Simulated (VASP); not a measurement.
# TaCl3F (Immm) in VASP: single point with PBE

Aim: the single point of TaCl3F with PBE.

Everything below comes from runs of VASP 6.6.1. Logs are shortened: lines on timing, memory, paths and dates and some standing lists are left out, and cuts for length are marked.

## 1. The cell of the first run

Symmetry: Immm, No. 71, orthorhombic system. The conventional cell has a = 4.113 Å, b = 4.861 Å, c = 13.711 Å, α = 90.00°, β = 90.00°, γ = 90.00°. Ta (site symmetry mmm) has 2 F at 2.06 Å and 4 Cl at 2.32 to 2.43 Å within 2.7 Å. Within 3.2 Å of Cl (site symmetry mm2) lie 1 Ta at 2.32 Å and 2 F at 3.10 Å. Within 3.2 Å of Cl (site symmetry mmm) lie 2 Ta at 2.43 Å and 4 F at 3.18 Å. F (site symmetry mmm) has 2 Ta at 2.06 Å within 2.7 Å.

## 2. Single point, PBE, collinear spin

Contents of INCAR:

```
SYSTEM = TaCl3F
PREC = Accurate
ENCUT = 520
EDIFF = 1E-6
ISMEAR = 0
SIGMA = 0.1
LREAL = .FALSE.
LASPH = .TRUE.
NELM = 150
ALGO = Normal
ISIF = 2
LWAVE = .FALSE.
LCHARG = .FALSE.
ISPIN = 2
MAGMOM = 1 0 0 0 0
LORBIT = 11
LMAXMIX = 4
GGA = PE
NBANDS = 32
```

Contents of KPOINTS:

```
Automatic mesh
0
G
  6 6 6
  0 0 0
```

Contents of POSCAR:

```
TaCl3F
1.0
   -2.0562839187      2.4306815617      6.8556201290
    2.0562839187     -2.4306815617      6.8556201290
    2.0562839187      2.4306815617     -6.8556201290
Ta Cl F
1 3 1
Direct
    0.0000000000      0.0000000000      0.0000000000
    0.8306346152      0.8306346152      0.0000000000
    0.1693653848      0.1693653848      0.0000000000
    0.5000000000      0.0000000000      0.5000000000
    0.0000000000      0.5000000000      0.5000000000
```

Potentials or basis: VASP PAW PBE potentials, release 64 (Ta_pv, Cl, F).

Launch:

```sh
cat potpaw_PBE.64/Ta_pv/POTCAR potpaw_PBE.64/Cl/POTCAR potpaw_PBE.64/F/POTCAR > POTCAR
mpirun -np 1 vasp_std > vasp.out
```

OUTCAR:

```text
SYSTEM = TaCl3F
   PREC = Accurate
   ENCUT = 520
   EDIFF = 1E-6
   ISMEAR = 0
   LREAL = .FALSE.
   LASPH = .TRUE.
   NELM = 150
   ISIF = 2
   ISPIN = 2
   LORBIT = 11
   GGA = PE

 ion  position               nearest neighbor table
   1  0.000  0.000  0.000-   5 2.06   5 2.06   2 2.32   3 2.32   4 2.43   4 2.43
   2  0.831  0.831  0.000-   1 2.32
   3  0.169  0.169  0.000-   1 2.32
   4  0.500  0.000  0.500-   1 2.43   1 2.43
   5  0.000  0.500  0.500-   1 2.06   1 2.06

  LATTYP: Found a body centered orthorhombic cell.
 ALAT       =     4.1125678374
 B/A-ratio  =     1.1820748777
 C/A-ratio  =     3.3339851888

  Lattice vectors:

 A1 = (  -2.0562839187,   2.4306815617,   6.8556201290)
 A2 = (   2.0562839187,  -2.4306815617,   6.8556201290)
 A3 = (   2.0562839187,   2.4306815617,  -6.8556201290)

Analysis of symmetry for initial positions (statically):
=====================================================================
 Subroutine PRICEL returns:
 Original cell was already a primitive cell.

 Routine SETGRP: Setting up the symmetry group for a
 body centered orthorhombic supercell.

 Subroutine GETGRP returns: Found  8 space group operations
 (whereof  8 operations were pure point group operations)
 out of a pool of  8 trial point group operations.

The static configuration has the point symmetry D_2h.

Analysis of symmetry for dynamics (positions and initial velocities):
=====================================================================
 Subroutine PRICEL returns:
 Original cell was already a primitive cell.

 Routine SETGRP: Setting up the symmetry group for a
 body centered orthorhombic supercell.

 Subroutine GETGRP returns: Found  8 space group operations
 (whereof  8 operations were pure point group operations)
 out of a pool of  8 trial point group operations.

The dynamic configuration has the point symmetry D_2h.

Analysis of structural, dynamic, and magnetic symmetry:
=====================================================================
 Subroutine PRICEL returns:
 Original cell was already a primitive cell.

 Routine SETGRP: Setting up the symmetry group for a
 body centered orthorhombic supercell.

 Subroutine GETGRP returns: Found  8 space group operations
 (whereof  8 operations were pure point group operations)
 out of a pool of  8 trial point group operations.

The overall configuration has the point symmetry D_2h.

 Subroutine INISYM returns: Found  8 space group operations
 (whereof  8 operations are pure point group operations),
 and found     1 'primitive' translations

----------------------------------------------------------------------------------------

                                     Primitive cell

  volume of cell :     137.0623

  direct lattice vectors                    reciprocal lattice vectors
    -2.056283919  2.430681562  6.855620129     0.000000000  0.205703622  0.072932862
     2.056283919 -2.430681562  6.855620129     0.243157083  0.000000000  0.072932862
     2.056283919  2.430681562 -6.855620129     0.243157083  0.205703622  0.000000000

  length of vectors
     7.558838784  7.558838784  7.558838784     0.218250275  0.253859350  0.318495443

  position of ions in fractional coordinates (direct lattice)
     0.000000000  0.000000000  0.000000000
     0.830634615  0.830634615  0.000000000
     0.169365385  0.169365385  0.000000000
     0.500000000  0.000000000  0.500000000
     0.000000000  0.500000000  0.500000000

  ion indices of the primitive-cell ions
   primitive index   ion index
                 1           1
                 2           2
                 3           3
                 4           4
                 5           5

----------------------------------------------------------------------------------------

 KPOINTS: Automatic mesh

Automatic generation of k-mesh.
 Grid dimensions read from file:
 generate k-points for:    6    6    6

 Generating k-lattice:

  Cartesian coordinates                     Fractional coordinates (reciprocal lattice)
     0.000000000  0.034283937  0.012155477     0.166666667  0.000000000 -0.000000000
     0.040526181  0.000000000  0.012155477     0.000000000  0.166666667 -0.000000000
     0.040526181  0.034283937  0.000000000     0.000000000  0.000000000  0.166666667

  Length of vectors
     0.036375046  0.042309892  0.053082574

  Shift w.r.t. Gamma in fractional coordinates (k-lattice)
     0.000000000  0.000000000  0.000000000

 Subroutine IBZKPT returns following result:
 ===========================================

 Found     46 irreducible k-points:

 Following reciprocal coordinates:
            Coordinates               Weight
  0.000000  0.000000  0.000000      1.000000
  0.166667  0.000000 -0.000000      4.000000
  0.333333  0.000000  0.000000      4.000000
  0.500000  0.000000  0.000000      2.000000
  0.000000  0.166667  0.000000      4.000000
  0.166667  0.166667 -0.000000      8.000000
[... 16 lines left out ...]
 -0.166667  0.166667  0.166667      2.000000
  0.166667  0.333333  0.166667      4.000000
 [... further k-points ...]
   k-points           NKPTS =     46   k-points in BZ     NKDIM =     46   number of bands    NBANDS=     32
   number of dos      NEDOS =    301   number of ions     NIONS =      5
   total plane-waves  NPLWV = 175616
   dimension x,y,z NGX =    56 NGY =   56 NGZ =   56
   dimension x,y,z NGXF=   112 NGYF=  112 NGZF=  112
   ions per type =               1   3   1
   NGX,Y,Z   is equivalent  to a cutoff of  12.32, 12.32, 12.32 a.u.
   NGXF,Y,Z  is equivalent  to a cutoff of  24.63, 24.63, 24.63 a.u.
 SYSTEM =  TaCl3F
   PREC   = accura    normal or accurate (medium, high low for compatibility)
   ISTART =      0    job   : 0-new  1-cont  2-samecut
   ICHARG =      2    charge: 1-file 2-atom 10-const
   ISPIN  =      2    spin polarized calculation?
   LNONCOLLINEAR =      F non collinear calculations
   LSORBIT =      F    spin-orbit coupling
   LASPH  =      T    aspherical Exc in radial PAW
   ENCUT  =  520.0 eV  38.22 Ry    6.18 a.u.  14.05 14.05 14.05*2*pi/ulx,y,z
   NELM   =    150;   NELMIN=  2; NELMDL= -5     # of ELM steps
   EDIFF  = 0.1E-05   stopping-criterion for ELM
   LREAL  =      F    real-space projection
   EDIFFG = 0.1E-04   stopping-criterion for IOM
   NSW    =      0    number of steps for IOM
   IBRION =     -1    ionic relax: 0-MD 1-quasi-New 2-CG
   NFREE  =      0    steps in history (QN), initial steepest desc. (CG)
   ISIF   =      2    stress and relaxation
   ISYM   =      2    0-nonsym 1-usesym 2-fastsym
   POTIM  = 0.5000    time-step for ionic-motion
   TEBEG  =    0.0;   TEEND  =   0.0 temperature during run
   PSTRESS=    0.0 pullay stress
   NELECT =      39.0000    total number of electrons
   NUPDOWN=      -1.0000    fix difference up-down
   EMIN   =  10.00;   EMAX   =-10.00  energy-range for DOS
   EFERMI =   0.00;   METHOD = LEGACY
   ISMEAR =     0;   SIGMA  =   0.10  broadening in eV -4-tet -1-fermi 0-gaus
   EFERMI_NEDOS =   21; number of points for ismear=-14 and -15
   IALGO  =     38    algorithm
   IMIX   =      4    mixing-type and parameters
     AMIX     =   0.40;   BMIX     =  1.00
     AMIX_MAG =   1.60;   BMIX_MAG =  1.00
  volume/ion in A,a.u.               =      27.41       184.99
  Fermi-wavevector in a.u.,A,eV,Ry     =   1.076772  2.034804 15.775110  1.159438
  Thomas-Fermi vector in A             =   2.212666
   LORBIT       =     11    0 simple, 1 ext, 2 COOP (PROOUT), +10 PAW based schemes
   GGA     = PE    functional components
   LHFCALC =     F    Hartree Fock is set to
   AEXX    =    0.0000 exact exchange contribution
   IVDW    =     0    specifies the selected vdW correction
   LEPSILON=     F    determine dielectric tensor
   LRPA    =     F    only Hartree local field effects (RPA)
 spin polarized calculation
 Gauss-broadening in eV      SIGMA  =   0.10
  energy-cutoff  :      520.00
  volume of cell :      137.06
 maximum number of plane-waves:      3713
   NGX = 29   NGY = 29   NGZ = 29

 number of electron      38.9999995 magnetization       0.4496149

 Free energy of the ion-electron system (eV)
  ---------------------------------------------------
  ext. energy  EPLUGINS =         0.00000000
  ---------------------------------------------------
  free energy    TOTEN  =       -27.01410132 eV

  energy without entropy =      -26.99806519  energy(sigma->0) =      -27.00608326

 E-fermi :   1.5410     XC(G=0):  -7.7015

 val. band max:        1.5377488897   @ k =  -0.1667   0.3333  -0.0000
 cond. band min:       1.5556008097   @ k =   0.1667   0.3333  -0.0000
 fundamental gap:      0.0178519200
 Fermi energy:         1.5410114742

 spin component 1

 k-point     1 :       0.0000    0.0000    0.0000
  band No.  band energies     occupation
      1     -35.6187      1.00000
      2     -35.5060      1.00000
      3     -35.4746      1.00000
      4     -24.9368      1.00000
      5     -15.8766      1.00000
      6     -14.5224      1.00000
[... 23 lines left out ...]
     30      10.4216      0.00000
     31      10.7325      0.00000

 k-point     2 :       0.1667    0.0000   -0.0000
  band No.  band energies     occupation
      1     -35.6187      1.00000
      2     -35.5060      1.00000
      3     -35.4770      1.00000
      4     -24.9367      1.00000
      5     -15.7741      1.00000
      6     -14.5140      1.00000
[... 23 lines left out ...]
     30       9.8843      0.00000
     31      10.9223      0.00000

 k-point     3 :       0.3333    0.0000    0.0000
  band No.  band energies     occupation
      1     -35.6186      1.00000
      2     -35.5059      1.00000
      3     -35.4820      1.00000
      4     -24.9360      1.00000
      5     -15.5498      1.00000
      6     -14.5007      1.00000
[... 703 lines left out ...]
     30       9.9371      0.00000
     31      10.1819      0.00000

 k-point    24 :       0.1667    0.3333    0.1667
  band No.  band energies     occupation
      1     -35.7503      1.00000
      2     -35.5036      1.00000
      3     -35.4797      1.00000
      4     -24.3042      1.00000
      5     -15.4974      1.00000
      6     -14.4357      1.00000
[... 23 lines left out ...]
     30       9.5166      0.00000
     31      10.1335      0.00000

 [... further k-points ...]

 spin component 2

 k-point     1 :       0.0000    0.0000    0.0000
  band No.  band energies     occupation
      1     -35.4814      1.00000
      2     -35.2958      1.00000
      3     -35.2024      1.00000
      4     -24.9205      1.00000
      5     -15.8613      1.00000
      6     -14.4971      1.00000
[... 23 lines left out ...]
     30      10.4330      0.00000
     31      10.8238      0.00000

 k-point     2 :       0.1667    0.0000   -0.0000
  band No.  band energies     occupation
      1     -35.4814      1.00000
      2     -35.2957      1.00000
      3     -35.2049      1.00000
      4     -24.9204      1.00000
      5     -15.7607      1.00000
      6     -14.4885      1.00000
[... 23 lines left out ...]
     30       9.9236      0.00000
     31      10.9941      0.00000

 k-point     3 :       0.3333    0.0000    0.0000
  band No.  band energies     occupation
      1     -35.4813      1.00000
      2     -35.2956      1.00000
      3     -35.2100      1.00000
      4     -24.9198      1.00000
      5     -15.5411      1.00000
      6     -14.4741      1.00000
[... 703 lines left out ...]
     30       9.9960      0.00000
     31      10.2186      0.00000

 k-point    24 :       0.1667    0.3333    0.1667
  band No.  band energies     occupation
      1     -35.6156      1.00000
      2     -35.2933      1.00000
      3     -35.2077      1.00000
      4     -24.2856      1.00000
      5     -15.4888      1.00000
      6     -14.4089      1.00000
[... 23 lines left out ...]
     30       9.5918      0.00000
     31      10.2181      0.00000

 [... further k-points ...]

 [bands above 31 left out]

------------------------ aborting loop because EDIFF is reached ----------------------------------------

  FORCE on cell =-STRESS in cart. coord.  units (eV):
  Direction    XX          YY          ZZ          XY          YZ          ZX
  --------------------------------------------------------------------------------------
  -------------------------------------------------------------------------------------
  Total        0.1456205     -0.2503513      0.1202079      0.0000000      0.0000000      0.0000000
  in kB        1.7022177     -2.9264599      1.4051601      0.0000000      0.0000000      0.0000000
  external PRESSURE =       0.0603060 kB  Pullay stress =       0.0000000 kB

 VOLUME and BASIS-vectors are now :
 -----------------------------------------------------------------------------
  energy-cutoff  :      520.00
  volume of cell :      137.06
      direct lattice vectors                 reciprocal lattice vectors
    -2.056283919  2.430681562  6.855620129     0.000000000  0.205703622  0.072932862
     2.056283919 -2.430681562  6.855620129     0.243157083  0.000000000  0.072932862
     2.056283919  2.430681562 -6.855620129     0.243157083  0.205703622  0.000000000

 POSITION                                       TOTAL-FORCE (eV/Angst)
 -----------------------------------------------------------------------------------
      0.00000      0.00000      0.00000        -0.000000      0.000000      0.000000
      0.00000      0.00000     11.38903         0.000000      0.000000      0.026949
      0.00000      0.00000      2.32221        -0.000000     -0.000000     -0.026949
      0.00000      2.43068      0.00000        -0.000000      0.000000     -0.000000
      2.05628      0.00000      0.00000        -0.000000      0.000000      0.000000
 -----------------------------------------------------------------------------------
    total drift:                                0.000000      0.000000     -0.000000

  FREE ENERGIE OF THE ION-ELECTRON SYSTEM (eV)
  ---------------------------------------------------
  free  energy   TOTEN  =       -27.0141013186 eV

  energy  without entropy=      -26.9980651941  energy(sigma->0) =      -27.00608326

 total charge

# of ion       s       p       d       tot
------------------------------------------
    1        0.271   6.199   2.156   8.626
    2        1.607   3.519   0.000   5.126
    3        1.607   3.519   0.000   5.126
    4        1.588   3.564   0.000   5.151
    5        1.735   4.379   0.000   6.114
--------------------------------------------------
tot          6.807  21.180   2.156  30.143

 magnetization (x)

# of ion       s       p       d       tot
------------------------------------------
    1        0.003   0.002   0.299   0.305
    2        0.000   0.017   0.000   0.018
    3        0.000   0.017   0.000   0.018
    4       -0.001  -0.007   0.000  -0.008
    5        0.000   0.008   0.000   0.008
--------------------------------------------------
tot          0.003   0.038   0.299   0.340
```

It took 13 min on 1 thread of Intel Xeon Platinum 8259CL at 2.50GHz (Skylake/Cascade Lake), shared host; peak memory 0.74 GiB.

What came out:

```yaml
Free_energy: -27.0141 eV
Pressure: 0.0 GPa
Largest_force: 0.027 eV/Å
Net_moment: 0.45 μB per cell
Site_moments: Ta +0.30; Cl +0.02, -0.01 (each value once); F +0.01 μB
Valence_electrons_inside_the_program's_atomic_spheres: Ta 8.63; Cl 5.13, 5.15 (each value once); F 6.11
```

Forces on the atoms (eV/Å):
```
Ta   0.000  0.000  0.000
Cl   0.000  0.000  0.027
Cl   0.000  0.000 -0.027
Cl   0.000  0.000  0.000
F    0.000  0.000  0.000
```

Caveat: a moment this small can come from the mesh or the smearing; spin-orbit coupling is left out, which moves the levels of the heavy elements.
